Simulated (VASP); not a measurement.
Crystal: SiO2.

```
Si O
1.0
     4.38708   -2.40854    0.17290
     4.35410    2.35143    0.28647
     0.29164    0.12490    5.12140
Si O
3 6
Cartesian
  2.2000 -0.9127 1.1092
  4.4012 -0.1814 3.0630
  7.1928 -0.9367 4.5588
  4.0326 1.2115 3.8487
  5.9151 -1.0518 3.4917
  3.3155 -1.2209 1.8252
  1.7528 0.1483 0.5242
  4.8685 0.7511 1.7889
  6.9858 0.1221 4.8472
```

Base run:

* Program: VASP 6.6.1
* Functional: PBEsol
* Potentials or basis: VASP PAW PBE potentials, release 64 (Si, O)
* Cutoff: 600 eV
* k mesh: 6 × 6 × 4, shifted
* Occupations: gaussian, width 0.05 eV
* Spin: no spin polarisation

Its results: band gap on the k mesh 2.05 eV, indirect (least direct gap 2.18 eV); pressure 71.9 GPa; largest force 72.892 eV/Å.

Q: The run is repeated on the same cell with these changes: k mesh from 6 × 6 × 4, shifted to 6 × 6 × 4. What comes out?

A: Band gap on the k mesh 1.91 eV, indirect (least direct gap 2.11 eV); pressure 71.9 GPa; largest force 72.892 eV/Å.

Caveats: the PAW data sets were made with another functional, which shifts forces and pressure a little.

A k mesh can miss the band edges.

Of two timed runs behind this (PBEsol single point; inputs of 9 atoms), the shorter took 5.1 min of wall time and the longer 5.6 min, on one MPI rank of Intel Xeon 6975P-C. Launch command: `mpirun -np 1 vasp_std > vasp.out`. The hosts were shared with other jobs.
